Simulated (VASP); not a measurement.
A run of VASP 6.6.1:

Contents of INCAR:

```
SYSTEM = Zr2N
ALGO = Normal
DIPOL = 0.5 0.5 0.400
EDIFF = 1E-6
ENCUT = 520
GGA = PE
GGA_COMPAT = .FALSE.
IDIPOL = 3
ISIF = 2
ISMEAR = 0
IVDW = 12
LASPH = .TRUE.
LCHARG = .FALSE.
LDIPOL = .TRUE.
LREAL = .FALSE.
LWAVE = .FALSE.
NBANDS = 38
NELM = 120
NELMDL = -8
PREC = Accurate
SIGMA = 0.1
```

The input KPOINTS:

```
k-points
0
G
  12 12 1
  0 0 0
```

Contents of POSCAR:

```
Zr2N
1.0
    3.2174033418      0.0000000000      0.0000000000
   -1.6087016709      2.7863530283      0.0000000000
    0.0000000000      0.0000000000     22.4910054321
Zr N
4 2
Direct
    0.3333333333      0.6666666667      0.3110355710
    0.6666666667      0.3333333333      0.2000799837
    0.0000000000      1.1666666667      0.5998400326
    0.3333333333      0.8333333333      0.4888844454
    0.0000000000      0.0000000000      0.2555577773
   -0.3333333333      0.5000000000      0.5443622390
```

Potentials or basis: VASP PAW PBE potentials, release 64 (Zr_sv, N).

Command:

```sh
$ cat potpaw_PBE.64/Zr_sv/POTCAR potpaw_PBE.64/N/POTCAR > POTCAR
$ mpirun -np 1 vasp_std > vasp.out
```

Hardware: 1 thread of Oxide Virtual Turin-like Processor (shared host).

Question: How long does it take, and how much memory?

Answer: Run time: 10 min on 1 thread of Oxide Virtual Turin-like Processor, with other jobs on the host, peak memory 0.55 GiB. Counts: scf iterations 25, k points 74.
